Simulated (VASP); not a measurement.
# Zn16Se16F (a cell with a defect) in VASP: single point with PBE

Aim: the single point of Zn16Se16F (a cell with a defect) with PBE.

Everything below comes from runs of VASP 6.6.1. Logs are shortened: lines on timing, memory, paths and dates and some standing lists are left out, and cuts for length are marked.

### Step 1. The cell of the first run

The cell holds a defect, 33 atoms: a = 9.812 Å, b = 9.812 Å, c = 9.812 Å, α = 109.47°, β = 109.47°, γ = 109.47°.

### Step 2. Single point, PBE

Input file INCAR:

```
SYSTEM = Zn16Se16F
ALGO = Normal
EDIFF = 1E-6
ENCUT = 520
GGA = PE
GGA_COMPAT = .False.
ISIF = 2
ISMEAR = -1
ISYM = -1
LASPH = .True.
LCHARG = .True.
LELF = .True.
LREAL = Auto
LVHAR = .True.
LWAVE = .False.
NBANDS = 170
NELECT = 296.0
NELM = 120
PREC = Accurate
SIGMA = 0.01
```

Input file KPOINTS:

```
explicit points
1
Reciprocal
  0.25000000   0.25000000   0.25000000 1
```

Input file POSCAR:

```
Zn16Se16F
1.0
   -5.6648850000      5.6648850000     -5.6648850000
    5.6648850000      5.6648850000      5.6648850000
    5.6648850000     -5.6648850000     -5.6648850000
Zn Se F
16 16 1
Direct
   -0.0117369549      0.0032990078      0.0140772496
   -0.0115787876      0.2455623548      0.7454396691
   -0.0115649303      0.4948755359      0.4961198683
   -0.0117185080      0.7635373887      0.2538747918
    0.2418719886      0.0001589617      0.7507171814
    0.2730719158      0.2788396411      0.5294103058
    0.2418521294      0.5001475758      0.2507223006
    0.2106634115      0.7476196781     -0.0018054206
    0.4952836642     -0.0010091997      0.4988570818
    0.4952736905      0.2482813861      0.2495476960
    0.4954307104      0.5170606288      0.0074448113
    0.4954788138      0.7568950649      0.7676590081
    0.7418513350     -0.0268993104      0.2236451402
    0.7418564543      0.2519011419      0.0023175228
    0.7418687228      0.5092859784      0.7598236328
    0.7418579548      0.7517443867      0.5024041088
    0.0343150832      0.0368607659      0.2874277236
   -0.0093130752      0.2509367798     -0.0005856253
   -0.0204416330      0.4929361320      0.7434915272
   -0.0092862432      0.7488573908      0.5015054145
    0.2360702821      0.0047451978      0.0008552689
    0.2476140292      0.2560815445      0.7611053887
    0.2476359185      0.5105496405      0.5066637716
    0.2360772549      0.7502984615      0.2553255715
    0.4930287199      0.0021024257      0.7505718121
    0.5041867575      0.2552605216      0.5058220070
    0.4929968570      0.4999840244      0.2526527017
    0.4493897052      0.7443189932     -0.0050974556
    0.7418541594     -0.0034963640      0.4894085229
    0.7418530120      0.2388533042      0.2470589429
    0.7418759604      0.4995227617      0.0067457680
    0.7418835510      0.7561803991      0.7500058695
    0.7419180619     -0.2095508558      0.0408262480
```

Potentials or basis: VASP PAW PBE potentials, release 64 (Zn, Se, F).

On the command line:

```console
$ cat potpaw_PBE.64/Zn/POTCAR potpaw_PBE.64/Se/POTCAR potpaw_PBE.64/F/POTCAR > POTCAR
$ mpirun -np 1 vasp_std > vasp.out
```

OUTCAR:

```text
SYSTEM = Zn16Se16F
   EDIFF = 1E-6
   ENCUT = 520
   GGA = PE
   ISIF = 2
   ISMEAR = -1
   ISYM = -1
   LASPH = .True.
   LREAL = Auto
   NELECT = 296.0
   NELM = 120
   PREC = Accurate

 ion  position               nearest neighbor table
   1  0.988  0.003  0.014-  17 2.45  21 2.47  18 2.47  32 2.48
   2  0.988  0.246  0.745-  29 2.46  22 2.46  19 2.46  18 2.47
   3  0.988  0.495  0.496-  30 2.46  23 2.46  19 2.46  20 2.47
   4  0.988  0.764  0.254-  17 2.45  24 2.47  20 2.47  31 2.48
   5  0.242  0.000  0.751-  20 2.46  25 2.46  21 2.46  22 2.46
   6  0.273  0.279  0.529-  17 2.36  26 2.43  22 2.44  23 2.44
   7  0.242  0.500  0.251-  27 2.46  18 2.46  24 2.46  23 2.46
   8  0.211  0.748  0.998-  28 2.36  19 2.43  24 2.44  21 2.44
   9  0.495  0.999  0.499-  29 2.46  24 2.46  26 2.46  25 2.47
  10  0.495  0.248  0.250-  30 2.46  21 2.46  26 2.46  27 2.47
  11  0.495  0.517  0.007-  28 2.45  22 2.47  27 2.47  31 2.48
  12  0.495  0.757  0.768-  28 2.45  23 2.47  25 2.47  32 2.48
  13  0.742  0.973  0.224-  33 2.07  17 2.52  28 2.52  30 2.54  29 2.54
  14  0.742  0.252  0.002-  31 2.42  30 2.45  18 2.45  25 2.45
  15  0.742  0.509  0.760-  26 2.44  19 2.44  32 2.46  31 2.46
  16  0.742  0.752  0.502-  32 2.42  29 2.45  20 2.45  27 2.45
  17  0.034  0.037  0.287-   6 2.36   4 2.45   1 2.45  13 2.52
  18  0.991  0.251  0.999-  14 2.45   7 2.46   2 2.47   1 2.47
  19  0.980  0.493  0.743-   8 2.43  15 2.44   2 2.46   3 2.46
[... 11 lines left out ...]
  31  0.742  0.500  0.007-  14 2.42  15 2.46   4 2.48  11 2.48
  32  0.742  0.756  0.750-  16 2.42  15 2.46   1 2.48  12 2.48
  33  0.742  0.790  0.041-  13 2.07

IMPORTANT INFORMATION: All symmetrisations will be switched off!
NOSYMM: (Re-)initialisation of all symmetry stuff for point group C_1.

----------------------------------------------------------------------------------------

                                     Primitive cell

  volume of cell :     727.1655

  direct lattice vectors                    reciprocal lattice vectors
    -5.664885000  5.664885000 -5.664885000     0.000000000  0.088263045 -0.088263045
     5.664885000  5.664885000  5.664885000     0.088263045  0.088263045  0.000000000
     5.664885000 -5.664885000 -5.664885000     0.088263045  0.000000000 -0.088263045

  length of vectors
     9.811868639  9.811868639  9.811868639     0.124822795  0.124822795  0.124822795

  position of ions in fractional coordinates (direct lattice)
     0.988263045  0.003299008  0.014077250
     0.988421212  0.245562355  0.745439669
     0.988435070  0.494875536  0.496119868
     0.988281492  0.763537389  0.253874792
     0.241871989  0.000158962  0.750717181
     0.273071916  0.278839641  0.529410306
[... 25 lines left out ...]
     0.741883551  0.756180399  0.750005870
     0.741918062  0.790449144  0.040826248

  ion indices of the primitive-cell ions
   primitive index   ion index
                 1           1
                 2           2
                 3           3
                 4           4
                 5           5
                 6           6
[... 25 lines left out ...]
                32          32
                33          33

----------------------------------------------------------------------------------------

 KPOINTS: explicit points

Read explicit list of k-points.

 Found      1 k-points:

 Following reciprocal coordinates:
            Coordinates               Weight
  0.250000  0.250000  0.250000      1.000000
   k-points           NKPTS =      1   k-points in BZ     NKDIM =      1   number of bands    NBANDS=    170
   number of dos      NEDOS =    301   number of ions     NIONS =     33
   total plane-waves  NPLWV = 512000
   dimension x,y,z NGX =    80 NGY =   80 NGZ =   80
   dimension x,y,z NGXF=   160 NGYF=  160 NGZF=  160
   ions per type =              16  16   1
   NGX,Y,Z   is equivalent  to a cutoff of  13.55, 13.55, 13.55 a.u.
   NGXF,Y,Z  is equivalent  to a cutoff of  27.11, 27.11, 27.11 a.u.
 SYSTEM =  Zn16Se16F
   PREC   = accura    normal or accurate (medium, high low for compatibility)
   ISTART =      0    job   : 0-new  1-cont  2-samecut
   ICHARG =      2    charge: 1-file 2-atom 10-const
   ISPIN  =      1    spin polarized calculation?
   LNONCOLLINEAR =      F non collinear calculations
   LSORBIT =      F    spin-orbit coupling
   LASPH  =      T    aspherical Exc in radial PAW
   ENCUT  =  520.0 eV  38.22 Ry    6.18 a.u.  18.24 18.24 18.24*2*pi/ulx,y,z
   NELM   =    120;   NELMIN=  2; NELMDL= -5     # of ELM steps
   EDIFF  = 0.1E-05   stopping-criterion for ELM
   LREAL  =      T    real-space projection
   EDIFFG = 0.1E-04   stopping-criterion for IOM
   NSW    =      0    number of steps for IOM
   IBRION =     -1    ionic relax: 0-MD 1-quasi-New 2-CG
   NFREE  =      0    steps in history (QN), initial steepest desc. (CG)
   ISIF   =      2    stress and relaxation
   ISYM   =     -1    0-nonsym 1-usesym 2-fastsym
   POTIM  = 0.5000    time-step for ionic-motion
   TEBEG  =    0.0;   TEEND  =   0.0 temperature during run
   PSTRESS=    0.0 pullay stress
   NELECT =     296.0000    total number of electrons
   NUPDOWN=      -1.0000    fix difference up-down
   EMIN   =  10.00;   EMAX   =-10.00  energy-range for DOS
   EFERMI =   0.00;   METHOD = LEGACY
   ISMEAR =    -1;   SIGMA  =   0.01  broadening in eV -4-tet -1-fermi 0-gaus
   EFERMI_NEDOS =   21; number of points for ismear=-14 and -15
   IALGO  =     38    algorithm
   IMIX   =      4    mixing-type and parameters
     AMIX     =   0.40;   BMIX     =  1.00
     AMIX_MAG =   1.60;   BMIX_MAG =  1.00
  volume/ion in A,a.u.               =      22.04       148.70
  Fermi-wavevector in a.u.,A,eV,Ry     =   1.213280  2.292766 20.028428  1.472048
  Thomas-Fermi vector in A             =   2.348737
   LORBIT       =      0    0 simple, 1 ext, 2 COOP (PROOUT), +10 PAW based schemes
   GGA     = PE    functional components
   LHFCALC =     F    Hartree Fock is set to
   AEXX    =    0.0000 exact exchange contribution
   IVDW    =     0    specifies the selected vdW correction
   LEPSILON=     F    determine dielectric tensor
   LRPA    =     F    only Hartree local field effects (RPA)
 non-spin polarized calculation
  energy-cutoff  :      520.00
  volume of cell :      727.17
 maximum number of plane-waves:     19608
 NGX is ok and might be reduce to    72
   NGX = 37   NGY = 37   NGZ = 37

 number of electron     296.0000011 magnetization

 Free energy of the ion-electron system (eV)
  ---------------------------------------------------
  ext. energy  EPLUGINS =         0.00000000
  ---------------------------------------------------
  free energy    TOTEN  =       -95.64875120 eV

  energy without entropy =      -95.64875120  energy(sigma->0) =      -95.64875120

 E-fermi :   1.8594     XC(G=0):  -9.4266

 val. band max:        1.6051068198   @ k =   0.2500   0.2500   0.2500
 cond. band min:       4.3858482223   @ k =   0.2500   0.2500   0.2500
 fundamental gap:      2.7807414025
 Fermi energy:         1.8594443310

 k-point     1 :       0.2500    0.2500    0.2500
  band No.  band energies     occupation
      1     -19.8150      2.00000
      2     -11.2102      2.00000
      3     -11.2098      2.00000
      4     -11.2039      2.00000
      5     -11.0673      2.00000
      6     -10.6781      2.00000
[... 152 lines left out ...]
    159       5.4225      0.00000
    160       5.4937      0.00000
 [bands above 160 left out]

------------------------ aborting loop because EDIFF is reached ----------------------------------------

  FORCE on cell =-STRESS in cart. coord.  units (eV):
  Direction    XX          YY          ZZ          XY          YZ          ZX
  --------------------------------------------------------------------------------------
  -------------------------------------------------------------------------------------
  Total       20.9538086     23.2175469     23.2272983     -0.0080028     -3.6893448      0.0013011
  in kB       46.1679159     51.1556524     51.1771380     -0.0176328     -8.1288020      0.0028668
  external PRESSURE =      49.5002354 kB  Pullay stress =       0.0000000 kB

 VOLUME and BASIS-vectors are now :
 -----------------------------------------------------------------------------
  energy-cutoff  :      520.00
  volume of cell :      727.17
      direct lattice vectors                 reciprocal lattice vectors
    -5.664885000  5.664885000 -5.664885000     0.000000000  0.088263045 -0.088263045
     5.664885000  5.664885000  5.664885000     0.088263045  0.088263045  0.000000000
     5.664885000 -5.664885000 -5.664885000     0.088263045  0.000000000 -0.088263045

 POSITION                                       TOTAL-FORCE (eV/Angst)
 -----------------------------------------------------------------------------------
     -5.49996      5.53734     -5.65945        -0.002133     -0.002265     -0.001755
      0.01462      2.76755     -8.43104         0.003683      0.001911      0.000779
      0.01450      5.59232     -5.60642         0.003483     -0.000834     -0.002137
      0.16502      8.48568     -2.71132        -0.001738      0.002029      0.000967
      2.88345     -2.88165     -5.62200        -0.003132     -0.001142      0.001208
      3.03172      0.12747     -2.96637         0.006130      0.000043     -0.000215
[... 25 lines left out ...]
      4.32969      4.23766     -4.16771        -0.011094      0.004496      0.003403
      0.50620      8.44941      0.04365        -0.048659     -0.001865      0.001352
 -----------------------------------------------------------------------------------
    total drift:                               -0.009134      0.018098     -0.010539

  FREE ENERGIE OF THE ION-ELECTRON SYSTEM (eV)
  ---------------------------------------------------
  free  energy   TOTEN  =       -95.6487511988 eV

  energy  without entropy=      -95.6487511988  energy(sigma->0) =      -95.64875120
```

Wall time 8.9 min (1 thread of Intel Xeon Platinum 8488C (Sapphire Rapids), shared host); peak memory 0.98 GiB.

What came out:

- Free energy: -95.6488 eV
- Largest force: 0.063 eV/Å

Forces on the atoms (eV/Å):
```
Zn  -0.002 -0.002 -0.002
Zn   0.004  0.002  0.001
Zn   0.003 -0.001 -0.002
Zn  -0.002  0.002  0.001
Zn  -0.003 -0.001  0.001
Zn   0.006  0.000  0.000
Zn  -0.003 -0.002  0.001
Zn   0.007  0.000  0.000
Zn   0.002  0.000  0.003
Zn   0.003 -0.003  0.000
Zn  -0.001  0.000  0.002
Zn  -0.001 -0.002 -0.001
Zn   0.063 -0.001  0.002
Zn   0.009  0.000  0.002
Zn   0.002  0.000  0.000
Zn   0.009 -0.002  0.000
Se   0.010 -0.013  0.008
Se  -0.010  0.013 -0.008
Se  -0.003  0.001  0.001
Se  -0.009  0.003 -0.011
Se   0.010  0.007  0.008
Se   0.004 -0.008 -0.009
Se   0.002  0.008  0.009
Se   0.004 -0.008 -0.007
Se  -0.007  0.000  0.006
Se  -0.002  0.005 -0.001
Se  -0.003 -0.005  0.003
Se   0.007  0.007 -0.004
Se  -0.015  0.002 -0.001
Se  -0.013  0.000 -0.001
Se  -0.010 -0.003 -0.006
Se  -0.011  0.004  0.003
F   -0.049 -0.002  0.001
```

Caveat: the cell carries a net charge on a neutralising background, which shifts energy and pressure; the cell is charged against a uniform background, so pressure and absolute levels hang on convention.
